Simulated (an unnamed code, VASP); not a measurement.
## Two plane-wave programs on InAs

INCAR

```
PREC = Accurate
ENCUT = 520
EDIFF = 1E-7
ISMEAR = 0
SIGMA = 0.2
LREAL = False
LASPH = True
NELM = 80
ALGO = Normal
ISIF = 2
LWAVE = False
LCHARG = True
GGA = PE
LELF = True
LVHAR = True
NBANDS = 46
```

Contents of KPOINTS:

```
Automatic mesh
0
Gamma
  6 4 4
```

Contents of POSCAR:

```
InAs
1.0
    3.0931893608      3.0931893608      0.0000000000
    3.0931893608     -3.0931893608      6.1863787216
    3.0931893608     -3.0931893608     -6.1863787216
In As
4 4
Direct
    0.5000000000      0.0000000000      0.5000000000
    0.0000000000      0.5000000000      0.5000000000
    0.0000000000      0.0000000000      1.0000000000
    0.5000000000      0.5000000000      1.0000000000
    0.5000000000      0.1250000000      0.8750000000
    0.0000000000      0.6250000000      0.8750000000
    0.0000000000      0.1250000000      0.3750000000
    0.5000000000      0.6250000000      0.3750000000
```

Input for the unnamed code:

```yaml
crystal:
  lattice:
    - [3.0931893608, 3.0931893608, 0.0]
    - [3.0931893608, -3.0931893608, 6.1863787216]
    - [3.0931893608, -3.0931893608, -6.1863787216]
  atoms:
    - { symbol: In, position: [0.5, 0.0, 0.5] }
    - { symbol: In, position: [0.0, 0.5, 0.5] }
    - { symbol: In, position: [0.0, 0.0, 1.0] }
    - { symbol: In, position: [0.5, 0.5, 1.0] }
    - { symbol: As, position: [0.5, 0.125, 0.875] }
    - { symbol: As, position: [0.0, 0.625, 0.875] }
    - { symbol: As, position: [0.0, 0.125, 0.375] }
    - { symbol: As, position: [0.5, 0.625, 0.375] }
basis:
  ecutwfc: 420
kpoints:
  mp_grid: { grid: [6, 4, 4] }
hamiltonian:
  xc: pbe
scf:
  occupations: { method: gaussian, width: 0.2 }
  lower_state_search: "off"
output:
  forces: true
  stress: true
  eigenvalues: true
```

Alike in both runs: task single point; functional PBE; k mesh 6 × 4 × 4; occupations gaussian, width 0.2 eV; no spin polarisation.

|  | VASP | unnamed code |
| --- | --- | --- |
| version | VASP 6.6.1 | unnamed code |
| potentials or method | VASP PAW PBE potentials, release 64 (In_d, As), cutoff 520 eV | scalar-relativistic, plane waves, PAW |
| valence electrons in the cell | 72 | 112 |

```csv
,VASP,unnamed code,unnamed code less VASP
gap on the k mesh at the Fermi level (eV),none,none,-
pressure (GPa),0.1,0.0,-0.04
```

A gap of «none» marks a metal or a gap that the smearing closes. VASP's potentials hold 72 valence electrons a cell and the unnamed code's 112, so a difference there can come from the potentials and not from the codes.

Time and hardware:

|  | unnamed code | VASP |
| --- | --- | --- |
| wall time | 16 s | not given |
| run on | 1 thread | 1 core |
| processor | Intel Xeon 6975P-C (Granite Rapids) | Intel Xeon 8259CL |
| launch command | `dft run input.yaml --threads 1 --pin off --max-ram 2560MiB --backend cpu --events-out ev --progress --plain --runs-dir out` | `mpirun -np 1 vasp_std > vasp.out` |

Each run was timed once on a shared host, so it is rough. A run may also have computed things that aren't shown. The unnamed code was a development build.
